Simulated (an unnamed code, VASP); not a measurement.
CsCl: VASP beside the unnamed code

```
Cs Cl
1.0
     4.05546    0.00000    0.00000
     0.00000    4.05546    0.00000
     0.00000    0.00000    4.05546
Cs Cl
1 1
Direct
  0.00000 0.00000 0.00000
  0.50000 0.50000 0.50000
```

Alike in both runs: task relaxation of the atoms; functional r2SCAN; k mesh 8 × 8 × 8; occupations fermi-dirac, width 0.02 eV; no spin polarisation.

|  | VASP | unnamed code |
| --- | --- | --- |
| version | VASP 6.6.1 | unnamed code |
| potentials or method | VASP PAW PBE potentials, release 64 (Cs_sv, Cl) | PAW plane waves |
| plane-wave cutoff (eV) | 500 | 500 |
| valence electrons in the cell | 16 | 16 |

VASP gave:

* gap on the k mesh at the Fermi level, each at its own relaxed structure (eV): 5.84

Task: What did the unnamed code give for the same quantities?

Result: gap on the k mesh at the Fermi level, each at its own relaxed structure (eV): 5.85.

VASP's potentials were made for PBE, not for r2SCAN. The unnamed code's warnings: stress scf threshold loose.

Neither program's run includes spin-orbit coupling. Noted on VASP's run: the relaxation stopped at its first step, so nothing moved.

Run times:

- unnamed code: 4.4 s of wall time on 2 threads of an Intel Xeon Platinum 8488C (Sapphire Rapids), started by `dft run input.yaml --threads 2 --pin off --max-ram 5632MiB --backend cpu --events-out ev --progress --plain --runs-dir out`.

Each time is that of a single run on a shared host, so it is rough. The unnamed code's time covers its whole relaxation. The unnamed code was a development build.
